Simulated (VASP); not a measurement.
A run of VASP 6.6.1 is set up as follows.

The input INCAR:

```
SYSTEM = BaTiO3
PREC = Accurate
ENCUT = 520
EDIFF = 1E-6
ISMEAR = -1
SIGMA = 0.05
LREAL = .False.
LASPH = .True.
NELM = 60
ALGO = Normal
ISIF = 2
LWAVE = .False.
LCHARG = .False.
GGA = PS
NBANDS = 28
```

KPOINTS

```
Automatic mesh
0
Gamma
  6 6 6
  0 0 0
```

The input POSCAR:

```
BaTiO3
1.0
    3.9888546067     -0.0046619546     -0.0048764003
   -0.0046619546      3.9891957834      0.0049144807
   -0.0048764003      0.0049144807      3.9903064029
Ba Ti O
1 1 3
Direct
    0.4937717863      0.5062592724      0.5063575616
    0.9826145201      0.0174528493      1.0176564266
    0.5121038615     -0.0057989434     -0.0058552520
    0.0057724896      0.4878444276     -0.0058434753
    0.0057373425      0.9942423941      0.4876847492
```

Potentials or basis: VASP PAW PBE potentials, release 64 (Ba_sv, Ti_sv, O).

Launch:

```bash
$ cat potpaw_PBE.64/Ba_sv/POTCAR potpaw_PBE.64/Ti_sv/POTCAR potpaw_PBE.64/O/POTCAR > POTCAR
$ mpirun -np 1 vasp_std > vasp.out
```

(1) What does it give for the pressure?

(2) Estimate the band gap on the k mesh.

Answers

(1) 2.0 GPa.

(2) 2.27 eV (least direct gap 2.63 eV).

Caveat: the PAW data sets were made with another functional, which shifts forces and pressure a little; spin-orbit coupling is left out, which moves the levels of the heavy elements.

The PBEsol single point behind this (5 atoms in its input) took 3 min (wall time) on one MPI rank of Intel Xeon Platinum 8488C (Sapphire Rapids). The host was shared with other jobs.
